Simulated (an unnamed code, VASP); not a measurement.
**Two plane-wave programs on Yb**

```
Yb
1.0
    -0.28730    2.61179    2.82726
     2.32449    0.00000    2.53997
     2.61179    2.61179   -0.28730
Yb
1
Direct
  0.00000 0.00000 0.00000
```

Change from the starting cell: engineering shear strain xz -0.2200, normal strain along z +0.0825.

Alike in both runs: task single point; functional PBE; k mesh 14 × 14 × 14; occupations gaussian, width 0.15 eV; no spin polarisation.

```csv
,VASP,unnamed code
version,VASP 6.6.1,unnamed code
potentials or method,"VASP PAW PBE potentials, release 64 (Yb)","scalar-relativistic, plane waves, PAW"
plane-wave cutoff (eV),520,420
valence electrons in the cell,24,24
```

|  | VASP | unnamed code | unnamed code less VASP |
| --- | --- | --- | --- |
| gap on the k mesh at the Fermi level (eV) | none | none | - |
| pressure (GPa) | 0.2 | -0.6 | -0.85 |
| traceless stress, the component that is largest in VASP (GPa) | 3.81 | 3.90 | +0.090 |

A gap of «none» marks a metal or a gap that the smearing closes.

Spin-orbit coupling is off throughout.

Cost of the runs:

- unnamed code: 14 s of wall time on 2 threads of an Arm Neoverse V1, started by `dft run input.yaml --threads 2 --pin off --max-ram 5120MiB --backend cpu --events-out ev --progress --plain --runs-dir out`.

Each time is that of a single run on a host shared with other jobs, which can slow it. A time includes anything else that the run computed. The unnamed code was a development build.
